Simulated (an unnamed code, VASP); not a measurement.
SrB6 in VASP and in the unnamed code

```xyz
7
Lattice="4.1900 0.0000 0.0000 0.0000 4.1900 0.0000 0.0000 0.0000 4.1900" Properties=species:S:1:pos:R:3 pbc="T T T"
Sr    0.0000    0.0000    0.0000
B     2.0950    2.0950    0.8673
B     2.0950    2.0950    3.3227
B     0.8673    2.0950    2.0950
B     3.3227    2.0950    2.0950
B     2.0950    0.8673    2.0950
B     2.0950    3.3227    2.0950
```

Alike in both runs: task single point; functional PBEsol; k mesh 4 × 4 × 4; occupations gaussian, width 0.1 eV; no spin polarisation.

|  | VASP | unnamed code |
| --- | --- | --- |
| version | VASP 6.6.1 | unnamed code |
| potentials or method | VASP PAW PBE potentials, release 64 (Sr_sv, B) | scalar-relativistic, plane waves, PAW |
| plane-wave cutoff (eV) | 500 | 420 |
| valence electrons in the cell | 28 | 28 |

The unnamed code gave:

| Property | Result |
| --- | --- |
| gap on the k mesh at the Fermi level (eV) | 0.08 |
| least direct gap on the mesh (eV) | 0.08 |
| pressure (GPa) | -0.5 |
| rms of the force components (eV/Å) | 0.506 |

Question: What did VASP give for the same quantities?

Answer: gap on the k mesh at the Fermi level (eV): 0.07; least direct gap on the mesh (eV): 0.07; pressure (GPa): -0.1; rms of the force components (eV/Å): 0.532.

VASP's potentials were made for PBE, not for PBEsol. Atom by atom the forces differ by 0.026 eV/Å (rms over components). With one functional, cell and mesh, what is left measures potentials, basis and numerics.

Time and hardware:

|  | VASP | unnamed code |
| --- | --- | --- |
| wall time | not given | 1.2 s |
| run on | 1 core | 1 thread |
| processor | Intel Xeon 8481C | Arm Neoverse V2 |
| launch command | `mpirun -np 1 vasp_std > vasp.out` | `dft run input.yaml --threads 1 --pin off --max-ram 3072MiB --backend cpu --events-out ev --progress --plain --runs-dir out` |

Each time is that of a single run on a host shared with other jobs, which can slow it. A run may also have computed things that aren't shown. The unnamed code was a development build.
